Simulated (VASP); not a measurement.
Runs of VASP 6.6.1 on CsCl. The structure is that of space group F-43m (No. 216), or close to it. The cells are those of the table. 

```csv
cell,k mesh,smearing,gap on the mesh (eV),pressure (GPa)
"a = 5.312 Å, angles 60.0°, 2 atoms",6 × 6 × 6,gaussian 0.02 eV,4.54,0.7
"a = 5.415 Å, angles 60.0°, 2 atoms",4 × 4 × 4,gaussian 0.05 eV,4.48,0.0
"a = 5.415 Å, angles 60.0°, 2 atoms",6 × 6 × 6,gaussian 0.02 eV,4.48,0.0
"a = 5.285 Å, angles 60.0°, 2 atoms",4 × 4 × 4,gaussian 0.05 eV,4.55,0.9
"a = 5.297 Å, angles 60.0°, 2 atoms",4 × 4 × 4,gaussian 0.05 eV,4.54,(a)
```

Alike in all rows: task single point; level PBEsol; potentials or basis VASP PAW PBE potentials, release 64 (Cs_sv, Cl); no spin polarisation; cutoff (eV) 500.

Question: Fill in the values left out.

Answer: (a) 0.8.

Caveats: the PAW data sets were made with another functional, which shifts forces and pressure a little; spin-orbit coupling is left out, which moves the levels of the heavy elements.

A k mesh can miss the band edges, and the runs leave out spin-orbit coupling on Cs.

Time and hardware: 5 timed runs behind this (PBEsol single point; inputs of 2 atoms) needed 13 to 22 s of wall time each (median 14 s), on one MPI rank of Intel Xeon Platinum 8488C (Sapphire Rapids). Launch command: `mpirun -np 1 vasp_std > vasp.out`. The hosts were shared, so the times are rough.
